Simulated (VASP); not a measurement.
## ScAl4As: single point with PBE

Crystal: ScAl4As.

```
Sc Al As
1.0
     0.00000    4.52080    4.52080
     4.52080    0.00000    4.52080
     4.52080    4.52080    0.00000
Sc Al As
1 4 1
Direct
  0.50000 0.50000 0.50000
  0.90049 0.29853 0.90049
  0.90049 0.90049 0.90049
  0.29853 0.90049 0.90049
  0.90049 0.90049 0.29853
  0.75000 0.75000 0.75000
```

The cell was generated, and may not be a known phase.

```yaml
Program: VASP 6.6.1
Task: single point
Functional: PBE
Potentials_or_basis: VASP PAW PBE potentials, release 64 (Sc_sv, Al, As)
Cutoff: 500 eV
k_mesh: 4 × 4 × 4
Occupations: gaussian, width 0.1 eV
Spin: collinear spin
Starting_moments: "[1.0, 0.0, 0.0, 0.0, 0.0, 0.0] μB"
Dipole_correction: no
Further_INCAR_settings: ALGO = Normal; EDIFF = 1e-06; NBANDS = 27
```

| Property | Result |
| --- | --- |
| Pressure | 0.3 GPa |
| Largest force | 0.042 eV/Å |
| Band gap on the k mesh | zero (filled and empty bands overlap) |
| Net moment | 0.00 μB per cell |
| Valence electrons inside the program's atomic spheres | Sc 9.06; Al 0.81; As 2.95 |

Forces in eV/Å, atoms in the order of the input:
```
Sc   0.000  0.000  0.000
Al  -0.024  0.024 -0.024
Al   0.024  0.024  0.024
Al   0.024 -0.024 -0.024
Al  -0.024 -0.024  0.024
As   0.000  0.000  0.000
```

Levels at points of the mesh, in eV from the Fermi level:
Spin up:
```
           k point  band 10  band 11  band 12  band 13  band 14  band 15  band 16  band 17  band 18  band 19
(0.00, 0.00, 0.00)    -2.53    -2.53    -2.53    -1.26    -0.76    -0.76     0.68     0.68     0.68     1.83
(0.50, 0.00, 0.00)    -2.18    -2.18    -2.12     0.20     0.20     0.23     0.44     0.44     0.75     0.77
(0.50, 0.50, 0.00)    -3.09    -1.23    -1.23    -1.16    -0.25    -0.03     0.42     0.50     0.50     1.93
```
Spin down:
| k point | band 12 | band 13 | band 14 | band 15 | band 16 | band 17 |
| --- | --- | --- | --- | --- | --- | --- |
| (0.00, 0.00, 0.00) | -2.53 | -1.26 | -0.76 | -0.76 | 0.68 | 0.68 |
| (0.50, 0.00, 0.00) | -2.12 | 0.20 | 0.20 | 0.23 | 0.44 | 0.44 |
| (0.50, 0.50, 0.00) | -1.23 | -1.16 | -0.25 | -0.03 | 0.41 | 0.50 |

Run time: 3.5 min on 1 thread of Intel Xeon 8259CL (shared host), peak memory 0.43 GiB.
